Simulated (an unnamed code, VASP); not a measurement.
## Two plane-wave programs on InP

INCAR

```
SYSTEM = InP
ALGO = Normal
DIPOL = 0.5 0.5 0.500
EDIFF = 1E-6
ENCUT = 400
GGA = CA
GGA_COMPAT = .FALSE.
IDIPOL = 3
ISIF = 2
ISMEAR = 0
LASPH = .TRUE.
LCHARG = .FALSE.
LDIPOL = .TRUE.
LREAL = .FALSE.
LWAVE = .FALSE.
NBANDS = 16
NELM = 120
NELMDL = -8
PREC = Accurate
SIGMA = 0.02
```

Contents of KPOINTS:

```
k-points
0
G
  9 9 1
  0 0 0
```

File POSCAR:

```
InP
1.0
    4.2780000000      0.0000000000      0.0000000000
   -2.1390000000      3.7048566774      0.0000000000
    0.0000000000      0.0000000000     28.0000000000
In P
1 1
Direct
    0.3333333333      0.6666666667      0.5101964286
    0.6666666667      0.3333333333      0.4898035714
```

Input for the unnamed code:

```yaml
crystal:
  lattice:
    - [4.278, 0.0, 0.0]
    - [-2.139, 3.7048566774, 0.0]
    - [0.0, 0.0, 28.0]
  atoms:
    - { symbol: In, position: [0.3333333333, 0.6666666667, 0.5101964286] }
    - { symbol: P, position: [0.6666666667, 0.3333333333, 0.4898035714] }
  periodic: [true, true, false]
basis:
  ecutwfc: 420
kpoints:
  mp_grid: { grid: [9, 9, 1] }
hamiltonian:
  xc: lda
scf:
  occupations: { method: gaussian, width: 0.02 }
output:
  forces: true
  stress: true
  eigenvalues: true
```

Alike in both runs: task single point; functional LDA; k mesh 9 × 9 × 1; occupations gaussian, width 0.02 eV; no spin polarisation.

|  | VASP | unnamed code |
| --- | --- | --- |
| version | VASP 6.6.1 | unnamed code |
| potentials or method | VASP PAW LDA potentials, release 64 (In_d, P), cutoff 400 eV | scalar-relativistic, plane waves, PAW |
| valence electrons in the cell | 18 | 18 |

VASP gave:

| Property | Result |
| --- | --- |
| gap on the k mesh at the Fermi level (eV) | 0.82 |
| least direct gap on the mesh (eV) | 1.00 |
| rms of the force components (eV/Å) | 0.223 |

Problem. Estimate the unnamed code's values.

Solution. gap on the k mesh at the Fermi level (eV): 0.79; least direct gap on the mesh (eV): 0.98; rms of the force components (eV/Å): 0.219.

LDA's correlation is that of Perdew and Zunger in VASP and of Perdew and Wang (1992) in the unnamed code. Atom by atom the forces differ by 0.004 eV/Å (rms over components).

Run times:

|  | unnamed code | VASP |
| --- | --- | --- |
| wall time | 7.8 s | not given |
| run on | 1 thread | 1 core |
| processor | Arm Neoverse V2 | AMD EPYC 7R43 (Zen 3) |
| launch command | `dft run input.yaml --threads 1 --pin off --max-ram 3072MiB --backend cpu --events-out ev --progress --plain --runs-dir out` | `mpirun -np 1 vasp_std > vasp.out` |

Each run was timed once on a shared host, so it is rough. A run may also have computed things that aren't shown. The unnamed code was a development build.
